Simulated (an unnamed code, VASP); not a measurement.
**TaC in VASP and in the unnamed code**

```
Ta C
1.0
     0.00000    2.22300    2.22300
     2.22300    0.00000    2.22300
     2.22300    2.22300    0.00000
Ta C
1 1
Cartesian
  0.0000 0.0000 0.0000
  2.2230 2.2230 2.2230
```

Alike in both runs: task single point; functional PBE; k mesh 6 × 6 × 6; occupations fermi-dirac, width 0.04 eV; no spin polarisation.

|  | VASP | unnamed code |
| --- | --- | --- |
| version | VASP 6.6.1 | unnamed code |
| potentials or method | VASP PAW PBE potentials, release 64 (Ta_pv, C), cutoff 600 eV | all-electron LAPW, scalar-relativistic |

The unnamed code gave:

- gap on the k mesh at the Fermi level (eV): none
- pressure (GPa): 6.4

Question: What did VASP give for the same quantities?

Answer: gap on the k mesh at the Fermi level (eV): none; pressure (GPa): 7.2.

A gap of «none» marks a metal or a gap that the smearing closes. The unnamed code ran all-electron here, and VASP with PAW potentials.

The k mesh is coarse, so the values compare programs but aren't converged. Neither program's run includes spin-orbit coupling. Noted on the unnamed code's run: the k mesh is thin for a metal, which can move the energy by tens of meV per atom.

Cost of the runs:

- unnamed code: 3.6 s of wall time on 1 thread of an Arm Neoverse V1, started by `dft run input.yaml --threads 1 --pin off --max-ram 3072MiB --backend cpu --events-out ev --progress --plain --runs-dir out`.

Each time is that of a single run on a host shared with other jobs, which can slow it. A time includes anything else that the run computed. The unnamed code was a development build. These times show the scale of the cost.
